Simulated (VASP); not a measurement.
# RbGeF3 in VASP: further runs

The runs below take RbGeF3 through single point, with PBE, r2SCAN.

Program: VASP 6.6.1. These are calculated values, not measurements. Logs are shortened: lines on timing, memory, paths and dates and some standing lists are left out, and cuts for length are marked.

## Step 1: The cell of the first run

The structure is cubic, space group Pm-3m (No. 221). Conventional cell: a = 4.424 Å, b = 4.424 Å, c = 4.424 Å, α = 90.00°, β = 90.00°, γ = 90.00°. Rb (site symmetry m-3m) has 12 F at 3.13 Å and 8 Ge at 3.83 Å within 4.1 Å. Ge (site symmetry m-3m) has 6 F at 2.21 Å within 2.9 Å. Within 2.9 Å of F (site symmetry 4/mmm) lie 2 Ge at 2.21 Å.

## Step 2: Single point, PBE

File INCAR:

```
PREC = Accurate ; ENCUT = 520
EDIFF = 1E-7 ; ISMEAR = -1
SIGMA = 0.02 ; LREAL = F
LASPH = T ; NELM = 80
ALGO = Normal ; ISIF = 2
LWAVE = F ; LCHARG = T
GGA = PE ; LELF = T
LVHAR = T ; NBANDS = 30
```

File KPOINTS:

```
regular mesh
0
Gamma
  6 6 6
```

File POSCAR:

```
RbGeF3
1.0
    4.4243601843      0.0000000000      0.0000000000
    0.0000000000      4.4243601843      0.0000000000
    0.0000000000      0.0000000000      4.4243601843
Rb Ge F
1 1 3
Direct
    0.0000000000      0.0000000000      0.0000000000
    0.5000000000      0.5000000000      0.5000000000
    0.5000000000      0.5000000000      0.0000000000
    0.5000000000      0.0000000000      0.5000000000
    0.0000000000      0.5000000000      0.5000000000
```

Potentials or basis: VASP PAW PBE potentials, release 64 (Rb_sv, Ge_d, F).

Run with:

```bash
$ cat potpaw_PBE.64/Rb_sv/POTCAR potpaw_PBE.64/Ge_d/POTCAR potpaw_PBE.64/F/POTCAR > POTCAR
$ mpirun -np 1 vasp_std > vasp.out
```

OUTCAR:

```text
PREC = Accurate
   ENCUT = 520
   EDIFF = 1E-7
   ISMEAR = -1
   LREAL = F
   LASPH = T
   NELM = 80
   ISIF = 2
   GGA = PE

 ion  position               nearest neighbor table
   1  0.000  0.000  0.000-   3 3.13   4 3.13   5 3.13   4 3.13   5 3.13   3 3.13   5 3.13   5 3.13
                             3 3.13   4 3.13   4 3.13   3 3.13   2 3.83   2 3.83   2 3.83   2 3.83
   2  0.500  0.500  0.500-   3 2.21   4 2.21   5 2.21   3 2.21   4 2.21   5 2.21   1 3.83   1 3.83
                             1 3.83   1 3.83   1 3.83   1 3.83   1 3.83   1 3.83
   3  0.500  0.500  0.000-   2 2.21   2 2.21   1 3.13   1 3.13   1 3.13   1 3.13
   4  0.500  0.000  0.500-   2 2.21   2 2.21   1 3.13   1 3.13   1 3.13   1 3.13
   5  0.000  0.500  0.500-   2 2.21   2 2.21   1 3.13   1 3.13   1 3.13   1 3.13

  LATTYP: Found a simple cubic cell.
 ALAT       =     4.4243601843

  Lattice vectors:

 A1 = (   4.4243601843,   0.0000000000,   0.0000000000)
 A2 = (   0.0000000000,   4.4243601843,   0.0000000000)
 A3 = (   0.0000000000,   0.0000000000,   4.4243601843)

Analysis of symmetry for initial positions (statically):
=====================================================================
 Subroutine PRICEL returns:
 Original cell was already a primitive cell.

 Routine SETGRP: Setting up the symmetry group for a
 simple cubic supercell.

 Subroutine GETGRP returns: Found 48 space group operations
 (whereof 48 operations were pure point group operations)
 out of a pool of 48 trial point group operations.

The static configuration has the point symmetry O_h .

Analysis of symmetry for dynamics (positions and initial velocities):
=====================================================================
 Subroutine PRICEL returns:
 Original cell was already a primitive cell.

 Routine SETGRP: Setting up the symmetry group for a
 simple cubic supercell.

 Subroutine GETGRP returns: Found 48 space group operations
 (whereof 48 operations were pure point group operations)
 out of a pool of 48 trial point group operations.

The dynamic configuration has the point symmetry O_h .

 Subroutine INISYM returns: Found 48 space group operations
 (whereof 48 operations are pure point group operations),
 and found     1 'primitive' translations

----------------------------------------------------------------------------------------

                                     Primitive cell

[... 91 lines left out ...]
   EDIFF  = 0.1E-06   stopping-criterion for ELM
   LREAL  =      F    real-space projection
   EDIFFG = 0.1E-05   stopping-criterion for IOM
   NSW    =      0    number of steps for IOM
   IBRION =     -1    ionic relax: 0-MD 1-quasi-New 2-CG
   NFREE  =      0    steps in history (QN), initial steepest desc. (CG)
   ISIF   =      2    stress and relaxation
   ISYM   =      2    0-nonsym 1-usesym 2-fastsym
   POTIM  = 0.5000    time-step for ionic-motion
   TEBEG  =    0.0;   TEEND  =   0.0 temperature during run
   PSTRESS=    0.0 pullay stress
   NELECT =      44.0000    total number of electrons
   NUPDOWN=      -1.0000    fix difference up-down
   EMIN   =  10.00;   EMAX   =-10.00  energy-range for DOS
   EFERMI =   0.00;   METHOD = LEGACY
   ISMEAR =    -1;   SIGMA  =   0.02  broadening in eV -4-tet -1-fermi 0-gaus
   EFERMI_NEDOS =   21; number of points for ismear=-14 and -15
   IALGO  =     38    algorithm
   IMIX   =      4    mixing-type and parameters
     AMIX     =   0.40;   BMIX     =  1.00
     AMIX_MAG =   1.60;   BMIX_MAG =  1.00
  volume/ion in A,a.u.               =      17.32       116.89
  Fermi-wavevector in a.u.,A,eV,Ry     =   1.306297  2.468543 23.217141  1.706412
  Thomas-Fermi vector in A             =   2.437108
   LORBIT       =      0    0 simple, 1 ext, 2 COOP (PROOUT), +10 PAW based schemes
   GGA     = PE    functional components
   LHFCALC =     F    Hartree Fock is set to
   AEXX    =    0.0000 exact exchange contribution
   IVDW    =     0    specifies the selected vdW correction
   LEPSILON=     F    determine dielectric tensor
   LRPA    =     F    only Hartree local field effects (RPA)
 non-spin polarized calculation
  energy-cutoff  :      520.00
  volume of cell :       86.61
 maximum number of plane-waves:      2360
 NGX is ok and might be reduce to    36

 number of electron      43.9999977 magnetization

 Free energy of the ion-electron system (eV)
  ---------------------------------------------------
  ext. energy  EPLUGINS =         0.00000000
  ---------------------------------------------------
  free energy    TOTEN  =       -22.58078473 eV

  energy without entropy =      -22.58078473  energy(sigma->0) =      -22.58078473

 E-fermi :   2.9852     XC(G=0):  -9.0794

 val. band max:        2.5638695668   @ k =   0.5000   0.5000   0.5000
 cond. band min:       4.3683114432   @ k =   0.5000   0.5000   0.5000
 fundamental gap:      1.8044418764
 Fermi energy:         2.9852229445

 k-point     1 :       0.0000    0.0000    0.0000
  band No.  band energies     occupation
      1     -24.4862      2.00000
      2     -22.8764      2.00000
      3     -22.8764      2.00000
      4     -22.6982      2.00000
      5     -22.6982      2.00000
      6     -22.6982      2.00000
[... 649 lines left out ...]
     29      10.5964      0.00000
     30      11.3292      0.00000

------------------------ aborting loop because EDIFF is reached ----------------------------------------

  FORCE on cell =-STRESS in cart. coord.  units (eV):
  Direction    XX          YY          ZZ          XY          YZ          ZX
  --------------------------------------------------------------------------------------
  -------------------------------------------------------------------------------------
  Total        1.3117749      1.3117749      1.3117749     -0.0000000      0.0000000     -0.0000000
  in kB       24.2671335     24.2671335     24.2671335     -0.0000000      0.0000000     -0.0000000
  external PRESSURE =      24.2671335 kB  Pullay stress =       0.0000000 kB

 VOLUME and BASIS-vectors are now :
 -----------------------------------------------------------------------------
  energy-cutoff  :      520.00
  volume of cell :       86.61
      direct lattice vectors                 reciprocal lattice vectors
     4.424360184  0.000000000  0.000000000     0.226021381  0.000000000  0.000000000
     0.000000000  4.424360184  0.000000000     0.000000000  0.226021381  0.000000000
     0.000000000  0.000000000  4.424360184     0.000000000  0.000000000  0.226021381

 POSITION                                       TOTAL-FORCE (eV/Angst)
 -----------------------------------------------------------------------------------
      0.00000      0.00000      0.00000         0.000000      0.000000      0.000000
      2.21218      2.21218      2.21218         0.000000      0.000000      0.000000
      2.21218      2.21218      0.00000         0.000000      0.000000      0.000000
      2.21218      0.00000      2.21218         0.000000      0.000000      0.000000
      0.00000      2.21218      2.21218         0.000000      0.000000      0.000000
 -----------------------------------------------------------------------------------
    total drift:                                0.000000      0.000000      0.000000

  FREE ENERGIE OF THE ION-ELECTRON SYSTEM (eV)
  ---------------------------------------------------
  free  energy   TOTEN  =       -22.5807847324 eV

  energy  without entropy=      -22.5807847324  energy(sigma->0) =      -22.58078473
```

It took 23 s on 1 thread of Intel Xeon 6975P-C (Granite Rapids), shared host; peak memory 0.22 GiB.

Results:

```
Free energy            : -22.5808 eV
Pressure               : 2.4 GPa
Band gap on the k mesh : 1.80 eV
```

Levels at points of the mesh, in eV from the valence-band top:
| k point | band 20 | band 21 | band 22 | band 23 | band 24 | band 25 |
| --- | --- | --- | --- | --- | --- | --- |
| (0.00, 0.00, 0.00) | -4.82 | -4.82 | -4.82 | 3.83 | 4.95 | 4.95 |
| (0.50, 0.00, 0.00) | -4.96 | -4.96 | -2.71 | 2.50 | 5.10 | 5.10 |
| (0.50, 0.50, 0.00) | -5.13 | -4.56 | -1.25 | 2.59 | 2.59 | 5.07 |
| (0.50, 0.50, 0.50) | -4.55 | -4.55 | 0.00 | 1.80 | 1.80 | 1.80 |

## Step 3: Single point, r2SCAN

POSCAR is that of step 2.

File INCAR.step1:

```
SYSTEM = RbGeF3
PREC     = Accurate       ! precision mode
ENCUT    = 520            ! plane-wave cutoff, eV
ISMEAR   = 0              ! smearing method
SIGMA    = 0.01           ! smearing width, eV
LREAL    = .FALSE.        ! projectors in reciprocal space
LASPH    = .TRUE.         ! aspherical terms in the spheres
NELM     = 60             ! most SCF steps
NBANDS   = 30             ! bands
GGA      = PE             ! functional
ALGO     = Normal         ! electronic algorithm
EDIFF    = 1E-4           ! SCF threshold, eV
LWAVE    = .TRUE.         ! write WAVECAR
LCHARG   = .FALSE.        ! write CHGCAR
```

File INCAR.step2:

```
SYSTEM = RbGeF3
PREC     = Accurate       ! precision mode
ENCUT    = 520            ! plane-wave cutoff, eV
EDIFF    = 1E-6           ! SCF threshold, eV
ISMEAR   = 0              ! smearing method
SIGMA    = 0.01           ! smearing width, eV
LREAL    = .FALSE.        ! projectors in reciprocal space
LASPH    = .TRUE.         ! aspherical terms in the spheres
NELM     = 60             ! most SCF steps
ALGO     = Normal         ! electronic algorithm
ISIF     = 2              ! what is computed and relaxed
LWAVE    = .FALSE.        ! write WAVECAR
LCHARG   = .FALSE.        ! write CHGCAR
METAGGA  = R2SCAN         ! meta-GGA
LMIXTAU  = .TRUE.       
NBANDS   = 30             ! bands
ISTART   = 1
```

File KPOINTS:

```
Automatic mesh
0
G
  6 6 6
  0 0 0
```

Potentials or basis: VASP PAW PBE potentials, release 64 (Rb_sv, Ge_d, F).

Run with:

```bash
$ cat potpaw_PBE.64/Rb_sv/POTCAR potpaw_PBE.64/Ge_d/POTCAR potpaw_PBE.64/F/POTCAR > POTCAR
$ cp INCAR.step1 INCAR
$ mpirun -np 1 vasp_std > vasp.out
$ cp INCAR.step2 INCAR
$ mpirun -np 1 vasp_std > vasp.out
```

Wall time 79 s (1 thread of Intel Xeon 6975P-C (Granite Rapids), shared host); peak memory 0.24 GiB.

The run converged. Its results:

* Free energy: -49.2511 eV
* Pressure: -0.1 GPa
* Band gap on the k mesh: 2.06 eV

Levels at points of the mesh, in eV from the valence-band top:
| k point | band 20 | band 21 | band 22 | band 23 | band 24 | band 25 |
| --- | --- | --- | --- | --- | --- | --- |
| (0.00, 0.00, 0.00) | -5.22 | -5.22 | -5.22 | 4.24 | 5.21 | 5.21 |
| (0.50, 0.00, 0.00) | -5.37 | -5.37 | -2.84 | 2.76 | 5.42 | 5.42 |
| (0.50, 0.50, 0.00) | -5.53 | -4.97 | -1.31 | 2.85 | 2.85 | 5.38 |
| (0.50, 0.50, 0.50) | -4.96 | -4.96 | 0.00 | 2.06 | 2.06 | 2.06 |

Caveat: the PAW data sets were made with another functional, which shifts forces and pressure a little. A k mesh can miss the band edges.

(Continued in part 2 of 2.)
